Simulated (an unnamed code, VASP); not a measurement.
**One calculation of NaEuC4, two programs**

```
Na Eu C
1.0
     3.95442    0.00000    0.00000
     0.00000    3.95442    0.00000
     0.00000    0.00000    6.30913
Na Eu C
1 1 4
Direct
  0.50000 0.50000 0.50000
  0.00000 0.00000 0.00000
  0.00000 0.00000 0.59992
  0.50000 0.50000 0.10012
  0.50000 0.50000 0.89988
  0.00000 0.00000 0.40008
```

Change from the starting cell: species swapped into the CeDyC4 type (P4/mmm, No. 123).

Alike in both runs: functional PBE; k mesh 6 × 6 × 4; occupations gaussian, width 0.1 eV; collinear spin.

The unnamed code relaxed the structure, and its values are those at the end. VASP's run is a single point on that final structure, the one shown.

|  | VASP | unnamed code |
| --- | --- | --- |
| version | VASP 6.6.1 | unnamed code |
| potentials or method | VASP PAW PBE potentials, release 64 (Na_pv, Eu, C) | scalar-relativistic, plane waves, PAW |
| plane-wave cutoff (eV) | 520 | 420 |
| valence electrons in the cell | 40 | 42 |

The unnamed code gave:

```
gap on the k mesh at the Fermi level (eV)                     : none
pressure (GPa)                                                : 0.1
rms of the force components (eV/Å)                            : 0.006
net moment per atom (μB)                                      : 1.00
size of the moment on the site where the two differ most (μB) : 0.06
```

Task: Which values does VASP return?

Result: gap on the k mesh at the Fermi level (eV): none; pressure (GPa): 0.2; rms of the force components (eV/Å): 0.047; net moment per atom (μB): 1.00; size of the moment on the site where the two differ most (μB): 0.12.

Site moments also hang on the region over which each program counts them. A gap of «none» marks a metal or a gap that the smearing closes. With one functional, cell and mesh, what is left measures potentials, basis and numerics. VASP's potentials hold 40 valence electrons a cell and the unnamed code's 42, so a difference there can come from the potentials and not from the codes.

Neither program's run includes spin-orbit coupling.

Cost of the runs:

|  | unnamed code | VASP |
| --- | --- | --- |
| wall time | 101 s | not given |
| run on | 1 thread | 1 core |
| processor | Arm Neoverse V2 | AMD EPYC 9R45 (Zen 5) |
| launch command | `dft run input.yaml --threads 1 --pin off --max-ram 2560MiB --backend cpu --events-out ev --progress --plain --runs-dir out` | `mpirun -np 1 vasp_std > vasp.out` |

Each time is that of a single run on a host shared with other jobs, which can slow it. The unnamed code's time covers its whole relaxation, of 8 steps. The unnamed code was a development build. These times show the scale of the cost.
